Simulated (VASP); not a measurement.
# Al16BN15 (a cell with a defect) in VASP: single point with PBE

Aim: the single point of Al16BN15 (a cell with a defect) with PBE.

All numbers are computed with VASP 6.6.1; they aren't measurements. Logs are shortened: lines on timing, memory, paths and dates and some standing lists are left out, and cuts for length are marked.

## Step 1: The cell of the first run

The cell holds a defect, 32 atoms: a = 6.260 Å, b = 6.260 Å, c = 10.036 Å, α = 90.00°, β = 90.00°, γ = 120.00°.

## Step 2: Single point, PBE

Contents of INCAR:

```
PREC = Accurate ; ENCUT = 520
EDIFF = 1E-6 ; ISMEAR = 0
SIGMA = 0.01 ; LREAL = Auto
LASPH = True ; NELM = 120
ALGO = Normal ; ISIF = 2
LWAVE = False ; LCHARG = False
GGA = PE ; NBANDS = 85
GGA_COMPAT = False
```

Contents of KPOINTS:

```
Automatic mesh
0
Gamma
  1 1 1
  0.25 0.25 0.25
```

Contents of POSCAR:

```
Al16BN15
1.0
    6.2604124029      0.0000000578      0.0000000000
   -3.1302062515      5.4216761502      0.0000000000
    0.0000000000      0.0000000000     10.0361163407
Al N B
16 15 1
Direct
    0.3374753954      0.1622360429      0.2474515205
    0.1605693648      0.3387894172      0.4992637871
    0.3307704891      0.1707208514      0.7491003128
    0.1683838354      0.3308224839      1.0017105244
    0.3443019751      0.6626991370      0.2523992014
    0.1744027243      0.8556598616      0.4962235631
    0.3273743551      0.6666558516      0.7525914650
    0.1731125164      0.8322490454      0.9958226982
    0.8374714738      0.1560048947      0.2521867641
    0.6438287322      0.3247302440      0.4957135180
    0.8340180874      0.1728433473      0.7524261166
    0.6672591253      0.3267305228      0.9958432224
    0.8546680418      0.6450943289      0.2354709362
    0.6517238296      0.8468002916      0.5166504985
    0.8310445640      0.6709321595      0.7458979082
    0.6707688192      0.8279736809      0.9988869647
    0.3237257548      0.1755822705      0.4350840242
    0.1721778864      0.3280270745      0.1908593821
    0.3331222820      0.1668722308      0.9375117154
    0.1651153399      0.3352697877      0.6894768634
    0.3266767394      0.6755535443      0.4415507571
    0.1877755342      0.8306527328      0.1823004596
    0.3347284167      0.6627749815      0.9408020960
    0.1676321429      0.8367891255      0.6886282541
    0.8236196622      0.1719395663      0.4413880589
    0.6689944960      0.3120970928      0.1822829161
    0.8354837490      0.1642007507      0.9410384366
    0.6658376150      0.3347410367      0.6884130632
    0.6812804245      0.8198533147      0.1940272289
    0.8359762826      0.6638461050      0.9380109177
    0.6609535626      0.8394066618      0.7013272898
    0.8194794972      0.6799049801      0.4354902913
```

Potentials or basis: VASP PAW PBE potentials, release 64 (Al, N, B).

The run is started by

```sh
> cat potpaw_PBE.64/Al/POTCAR potpaw_PBE.64/N/POTCAR potpaw_PBE.64/B/POTCAR > POTCAR
> mpirun -np 1 vasp_std > vasp.out
```

OUTCAR:

```text
PREC = Accurate
   ENCUT = 520
   EDIFF = 1E-6
   ISMEAR = 0
   LREAL = Auto
   LASPH = True
   NELM = 120
   ISIF = 2
   GGA = PE

 ion  position               nearest neighbor table
   1  0.337  0.162  0.247-  18 1.88  17 1.89  26 1.92  22 1.92  10 3.00   6 3.00   4 3.07  12 3.09
                             8 3.09   9 3.11   5 3.11  13 3.14  13 3.14   5 3.15   9 3.15   2 3.17
   2  0.161  0.339  0.499-  17 1.88  20 1.91  21 1.92  25 1.92   9 3.04   5 3.04   6 3.07  10 3.07
                            11 3.10   7 3.10   3 3.11  14 3.13  14 3.14   1 3.17  10 3.19   6 3.19
   3  0.331  0.171  0.749-  20 1.89  19 1.89  24 1.91  28 1.92  10 3.06   6 3.06  12 3.08   4 3.08
                             8 3.08   2 3.11   7 3.12  11 3.12  15 3.13  15 3.13  11 3.14   7 3.15
   4  0.168  0.331  0.002-  19 1.89  18 1.90  23 1.90  27 1.90   1 3.07   3 3.08   9 3.09  11 3.09
                             7 3.09   5 3.09   8 3.12  12 3.13  16 3.13  16 3.13  12 3.14   8 3.14
   5  0.344  0.663  0.252-  22 1.90  21 1.91  18 1.92  29 1.92  13 3.02   2 3.04   9 3.09   4 3.09
                            16 3.10   1 3.11  14 3.14   6 3.14   1 3.15   8 3.17   9 3.17  13 3.26
   6  0.174  0.856  0.496-  17 1.84  21 1.89  24 1.93  32 2.02  10 2.94   1 3.00  14 3.02   3 3.06
                             2 3.07  15 3.12   5 3.14  13 3.16   7 3.17   2 3.19  14 3.25  10 3.32
   7  0.327  0.667  0.753-  31 1.88  23 1.89  24 1.90  20 1.91  14 2.95   8 2.99  11 3.09   4 3.09
                            16 3.10   2 3.10   3 3.12  15 3.12  15 3.14   3 3.15  11 3.17   6 3.17
   8  0.173  0.832  0.996-  22 1.87  23 1.88  19 1.91  30 1.92  13 2.97   7 2.99   3 3.08  12 3.09
                             1 3.09  15 3.12   4 3.12  16 3.13  16 3.13   4 3.14  12 3.17   5 3.17
   9  0.837  0.156  0.252-  26 1.89  25 1.91  29 1.92  18 1.92  13 3.01   2 3.04   5 3.09   4 3.09
                            16 3.10   1 3.11  10 3.14  14 3.15   1 3.15  12 3.17   5 3.17  13 3.26
  10  0.644  0.325  0.496-  17 1.84  25 1.89  28 1.94  32 2.02   6 2.94   1 3.00  14 3.02   3 3.06
                             2 3.07  15 3.14   9 3.14  13 3.15  11 3.18   2 3.19  14 3.25   6 3.32
  11  0.834  0.173  0.752-  31 1.88  27 1.89  28 1.90  20 1.90  14 2.96  12 3.00   7 3.09   4 3.09
                             2 3.10  16 3.10   3 3.12  15 3.13  15 3.13   3 3.14   7 3.17  10 3.18
  12  0.667  0.327  0.996-  26 1.87  27 1.88  19 1.90  30 1.92  13 2.97  11 3.00   3 3.08   1 3.09
                             8 3.09   4 3.13  15 3.13  16 3.13  16 3.13   4 3.14   8 3.17   9 3.17
  13  0.855  0.645  0.235-  26 1.89  22 1.89  29 1.93  32 2.04  12 2.97   8 2.97   9 3.01   5 3.02
                            16 3.10   1 3.14   1 3.14  10 3.15   6 3.16   5 3.26   9 3.26
  14  0.652  0.847  0.517-  31 1.86  21 1.92  25 1.92  32 1.99   7 2.95  11 2.96  15 3.00   6 3.02
                            10 3.02   2 3.13   5 3.14   2 3.14   9 3.15  10 3.25   6 3.25
  15  0.831  0.671  0.746-  31 1.89  28 1.91  24 1.91  30 1.93  14 3.00  16 3.07   8 3.12   7 3.12
                             6 3.12  12 3.13  11 3.13   3 3.13   3 3.13  11 3.13  10 3.14   7 3.14
  16  0.671  0.828  0.999-  30 1.89  23 1.91  27 1.91  29 1.96  15 3.07   7 3.10  13 3.10   5 3.10
                            11 3.10   9 3.10  12 3.13   4 3.13   8 3.13   8 3.13   4 3.13  12 3.13
  17  0.324  0.176  0.435-  10 1.84   6 1.84   2 1.88   1 1.89
  18  0.172  0.328  0.191-   1 1.88   4 1.90   9 1.92   5 1.92
  19  0.333  0.167  0.938-   3 1.89   4 1.89  12 1.90   8 1.91
  20  0.165  0.335  0.689-   3 1.89  11 1.90   7 1.91   2 1.91
  21  0.327  0.676  0.442-   6 1.89   5 1.91   2 1.92  14 1.92
  22  0.188  0.831  0.182-   8 1.87  13 1.89   5 1.90   1 1.92
[... 8 lines left out ...]
  31  0.661  0.839  0.701-  14 1.86  11 1.88   7 1.88  15 1.89
  32  0.819  0.680  0.435-  14 1.99  10 2.02   6 2.02  13 2.04

  LATTYP: Found a hexagonal cell.
 ALAT       =     6.2604124029
 C/A-ratio  =     1.6031078617

  Lattice vectors:

 A1 = (   6.2604124029,   0.0000000578,   0.0000000000)
 A2 = (  -3.1302062515,   5.4216761502,   0.0000000000)
 A3 = (   0.0000000000,   0.0000000000,  10.0361163407)

Analysis of symmetry for initial positions (statically):
=====================================================================
 Subroutine PRICEL returns:
 Original cell was already a primitive cell.

 Routine SETGRP: Setting up the symmetry group for a
 hexagonal supercell.

 Subroutine GETGRP returns: Found  1 space group operations
 (whereof  1 operations were pure point group operations)
 out of a pool of 24 trial point group operations.

The static configuration has the point symmetry C_1 .

Analysis of symmetry for dynamics (positions and initial velocities):
=====================================================================
 Subroutine PRICEL returns:
 Original cell was already a primitive cell.

 Routine SETGRP: Setting up the symmetry group for a
 hexagonal supercell.

 Subroutine GETGRP returns: Found  1 space group operations
 (whereof  1 operations were pure point group operations)
 out of a pool of 24 trial point group operations.

The dynamic configuration has the point symmetry C_1 .

 Subroutine INISYM returns: Found  1 space group operations
 (whereof  1 operations are pure point group operations),
 and found     1 'primitive' translations

----------------------------------------------------------------------------------------

                                     Primitive cell

  volume of cell :     340.6451

  direct lattice vectors                    reciprocal lattice vectors
[... 81 lines left out ...]
 Grid dimensions read from file:
 generate k-points for:    1    1    1

 Generating k-lattice:

  Cartesian coordinates                     Fractional coordinates (reciprocal lattice)
     0.159733885  0.092222403  0.000000000     1.000000000  0.000000000  0.000000000
    -0.000000002  0.184444804  0.000000000     0.000000000  1.000000000  0.000000000
     0.000000000  0.000000000  0.099640136     0.000000000  0.000000000  1.000000000

  Length of vectors
     0.184444804  0.184444804  0.099640136

  Shift w.r.t. Gamma in fractional coordinates (k-lattice)
     0.250000000  0.250000000  0.250000000

 Subroutine IBZKPT returns following result:
 ===========================================

 Found      6 irreducible k-points:

 Following reciprocal coordinates:
            Coordinates               Weight
  0.250000  0.250000  0.250000      2.000000
 -0.250000  0.500000  0.250000      2.000000
  0.500000  0.250000  0.250000      2.000000
 -0.250000 -0.250000  0.250000      2.000000
  0.250000  0.500000  0.250000      2.000000
  0.500000 -0.250000  0.250000      2.000000
   k-points           NKPTS =      6   k-points in BZ     NKDIM =      6   number of bands    NBANDS=     85
   number of dos      NEDOS =    301   number of ions     NIONS =     32
   total plane-waves  NPLWV = 184320
   dimension x,y,z NGX =    48 NGY =   48 NGZ =   80
   dimension x,y,z NGXF=    96 NGYF=   96 NGZF=  160
   ions per type =              16  15   1
   NGX,Y,Z   is equivalent  to a cutoff of  12.75, 12.75, 13.25 a.u.
   NGXF,Y,Z  is equivalent  to a cutoff of  25.49, 25.49, 26.50 a.u.
 SYSTEM =  unknown system
   PREC   = accura    normal or accurate (medium, high low for compatibility)
   ISTART =      0    job   : 0-new  1-cont  2-samecut
   ICHARG =      2    charge: 1-file 2-atom 10-const
   ISPIN  =      1    spin polarized calculation?
   LNONCOLLINEAR =      F non collinear calculations
   LSORBIT =      F    spin-orbit coupling
   LASPH  =      T    aspherical Exc in radial PAW
   ENCUT  =  520.0 eV  38.22 Ry    6.18 a.u.  11.64 11.64 18.66*2*pi/ulx,y,z
   NELM   =    120;   NELMIN=  2; NELMDL= -5     # of ELM steps
   EDIFF  = 0.1E-05   stopping-criterion for ELM
   LREAL  =      T    real-space projection
   EDIFFG = 0.1E-04   stopping-criterion for IOM
   NSW    =      0    number of steps for IOM
   IBRION =     -1    ionic relax: 0-MD 1-quasi-New 2-CG
   NFREE  =      0    steps in history (QN), initial steepest desc. (CG)
   ISIF   =      2    stress and relaxation
   ISYM   =      2    0-nonsym 1-usesym 2-fastsym
   POTIM  = 0.5000    time-step for ionic-motion
   TEBEG  =    0.0;   TEEND  =   0.0 temperature during run
   PSTRESS=    0.0 pullay stress
   NELECT =     126.0000    total number of electrons
   NUPDOWN=      -1.0000    fix difference up-down
   EMIN   =  10.00;   EMAX   =-10.00  energy-range for DOS
   EFERMI =   0.00;   METHOD = LEGACY
   ISMEAR =     0;   SIGMA  =   0.01  broadening in eV -4-tet -1-fermi 0-gaus
   EFERMI_NEDOS =   21; number of points for ismear=-14 and -15
   IALGO  =     38    algorithm
   IMIX   =      4    mixing-type and parameters
     AMIX     =   0.40;   BMIX     =  1.00
     AMIX_MAG =   1.60;   BMIX_MAG =  1.00
  volume/ion in A,a.u.               =      10.65        71.84
  Fermi-wavevector in a.u.,A,eV,Ry     =   1.175162  2.220734 18.789712  1.381005
  Thomas-Fermi vector in A             =   2.311547
   LORBIT       =      0    0 simple, 1 ext, 2 COOP (PROOUT), +10 PAW based schemes
   GGA     = PE    functional components
   LHFCALC =     F    Hartree Fock is set to
   AEXX    =    0.0000 exact exchange contribution
   IVDW    =     0    specifies the selected vdW correction
   LEPSILON=     F    determine dielectric tensor
   LRPA    =     F    only Hartree local field effects (RPA)
 non-spin polarized calculation
 Gauss-broadening in eV      SIGMA  =   0.01
  energy-cutoff  :      520.00
  volume of cell :      340.65
 maximum number of plane-waves:      9150
 NGX is ok and might be reduce to    48

 number of electron     125.9999999 magnetization

 Free energy of the ion-electron system (eV)
  ---------------------------------------------------
  ext. energy  EPLUGINS =         0.00000000
  ---------------------------------------------------
  free energy    TOTEN  =      -232.03542254 eV

  energy without entropy =     -232.03542254  energy(sigma->0) =     -232.03542254

 E-fermi :   7.2212     XC(G=0): -10.8550

 val. band max:        7.1604372926   @ k =   0.2500   0.5000   0.2500
 cond. band min:       7.4221215521   @ k =   0.2500   0.5000   0.2500
 fundamental gap:      0.2616842595
 Fermi energy:         7.2212318985

 k-point     1 :       0.2500    0.2500    0.2500
  band No.  band energies     occupation
      1      -8.6155      2.00000
      2      -8.2024      2.00000
      3      -8.0249      2.00000
      4      -7.9304      2.00000
      5      -7.6657      2.00000
      6      -7.6275      2.00000
[... 457 lines left out ...]
     74      12.8279      0.00000
     75      13.0562      0.00000
 [bands above 75 left out]

------------------------ aborting loop because EDIFF is reached ----------------------------------------

  FORCE on cell =-STRESS in cart. coord.  units (eV):
  Direction    XX          YY          ZZ          XY          YZ          ZX
  --------------------------------------------------------------------------------------
  -------------------------------------------------------------------------------------
  Total        5.9919828      6.3756370     12.2664900      0.1235958      3.4569958     -5.7619224
  in kB       28.1824625     29.9869268     57.6937391      0.5813159     16.2595014    -27.1004050
  external PRESSURE =      38.6210428 kB  Pullay stress =       0.0000000 kB

 VOLUME and BASIS-vectors are now :
 -----------------------------------------------------------------------------
  energy-cutoff  :      520.00
  volume of cell :      340.65
      direct lattice vectors                 reciprocal lattice vectors
     6.260412403  0.000000058  0.000000000     0.159733885  0.092222403  0.000000000
    -3.130206252  5.421676150  0.000000000    -0.000000002  0.184444804  0.000000000
     0.000000000  0.000000000 10.036116341     0.000000000  0.000000000  0.099640136

 POSITION                                       TOTAL-FORCE (eV/Angst)
 -----------------------------------------------------------------------------------
      1.60490      0.87959      2.48345         0.129519     -0.078528     -0.085906
     -0.05525      1.83681      5.01067        -0.310217      0.171315      0.008828
      1.53637      0.92559      7.51806         0.135923     -0.039578     -0.011913
      0.01861      1.79361      0.01717        -0.130325      0.043111     -0.001587
      0.08109      3.59294      2.53311         0.152671     -0.043108      0.096962
     -1.58656      4.63911      4.98016         0.048830     -0.242217      0.078433
[... 24 lines left out ...]
      1.51033      4.55099      7.03860        -0.171152      0.095774      0.032474
      3.00204      3.68622      4.37063        -0.050540      0.044189      0.071663
 -----------------------------------------------------------------------------------
    total drift:                                0.008840     -0.009037      0.007315

  FREE ENERGIE OF THE ION-ELECTRON SYSTEM (eV)
  ---------------------------------------------------
  free  energy   TOTEN  =      -232.0354225359 eV

  energy  without entropy=     -232.0354225359  energy(sigma->0) =     -232.03542254
```

Wall time 8.6 min (1 thread of Intel Xeon 8481C, shared host); peak memory 0.48 GiB.

Results:

* Free energy: -232.0354 eV
* Pressure: 3.9 GPa
* Largest force: 0.361 eV/Å
* Band gap on the k mesh: 0.26 eV

Forces on the atoms (eV/Å):
```
Al   0.130 -0.079 -0.086
Al  -0.310  0.171  0.009
Al   0.136 -0.040 -0.012
Al  -0.130  0.043 -0.002
Al   0.153 -0.043  0.097
Al   0.049 -0.242  0.078
Al   0.115 -0.082 -0.039
Al  -0.123  0.081 -0.044
Al   0.111 -0.102  0.112
Al   0.247  0.093  0.122
Al   0.084 -0.039  0.007
Al  -0.119  0.072 -0.046
Al   0.035 -0.017 -0.061
Al  -0.065  0.057 -0.351
Al   0.142 -0.111  0.006
Al  -0.115  0.100  0.041
N    0.187 -0.110 -0.003
N   -0.191  0.113 -0.056
N    0.168 -0.119  0.000
N   -0.137  0.097 -0.021
N    0.165 -0.091 -0.008
N   -0.217  0.069  0.114
N    0.155 -0.056 -0.019
N   -0.217  0.075  0.075
N    0.160 -0.074 -0.002
N   -0.165  0.164  0.120
N    0.223 -0.082 -0.071
N   -0.245  0.074  0.057
N   -0.214  0.048 -0.150
N    0.208 -0.111  0.029
N   -0.171  0.096  0.032
B   -0.051  0.044  0.072
```

Caveat: the k points lie up to 0.58 Å⁻¹ apart.
